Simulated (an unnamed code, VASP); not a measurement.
# Al7Cu3 in VASP and in the unnamed code

```
Al Cu
1.0
     4.82785    0.00000    0.00000
    -2.41392    4.23776    0.00000
     0.00000    0.00000   27.71329
Al Cu
14 6
Direct
  0.41030 0.82060 0.27145
  0.08970 0.17940 0.27145
  0.75000 0.50000 0.31742
  0.25000 0.50000 0.37449
  0.90835 0.81670 0.42414
  0.59165 0.18330 0.42414
  0.25000 0.50000 0.47263
  0.75000 0.50000 0.52737
  0.40835 0.81670 0.57586
  0.09165 0.18330 0.57586
  0.75000 0.50000 0.62551
  0.25000 0.50000 0.68258
  0.91030 0.82060 0.72855
  0.58970 0.17940 0.72855
  0.75000 0.00000 0.34857
  0.25000 0.00000 0.34857
  0.25000 0.00000 0.50000
  0.75000 0.00000 0.50000
  0.75000 0.00000 0.65143
  0.25000 0.00000 0.65143
```

Alike in both runs: functional PBEsol; k mesh 8 × 8 × 1; occupations gaussian, width 0.1 eV; no spin polarisation.

The unnamed code relaxed the structure, and its values are those at the end. VASP's run is a single point on that final structure, the one shown.

|  | VASP | unnamed code |
| --- | --- | --- |
| version | VASP 6.6.1 | unnamed code |
| potentials or method | VASP PAW PBE potentials, release 64 (Al, Cu) | scalar-relativistic, plane waves, PAW |
| plane-wave cutoff (eV) | 520 | 420 |
| valence electrons in the cell | 108 | 156 |

|  | VASP | unnamed code | unnamed code less VASP |
| --- | --- | --- | --- |
| gap on the k mesh at the Fermi level (eV) | none | none | - |
| rms of the force components (eV/Å) | 0.005 | 0.003 | -0.0027 |

VASP's potentials were made for PBE, not for PBEsol. A gap of «none» marks a metal or a gap that the smearing closes. The functional is the same, so the differences come from potentials, cutoffs and numerics. VASP's potentials hold 108 valence electrons a cell and the unnamed code's 156, so a difference there can come from the potentials and not from the codes. The unnamed code's warnings: xc potential rough in thin density.

Cost of the runs:

|  | VASP | unnamed code |
| --- | --- | --- |
| wall time | not given | 5.2 min |
| run on | 1 core | 2 threads |
| processor | Intel Xeon 6975P-C (Granite Rapids) | Intel Xeon Platinum 8259CL (Skylake/Cascade Lake) |
| launch command | `mpirun -np 1 vasp_std > vasp.out` | `dft run input.yaml --threads 2 --pin off --max-ram 5120MiB --backend cpu --events-out ev --progress --plain --runs-dir out` |

Each run was timed once on a host shared with other jobs, which can slow it. The unnamed code's time covers its whole relaxation, of 4 steps. The unnamed code was a development build.
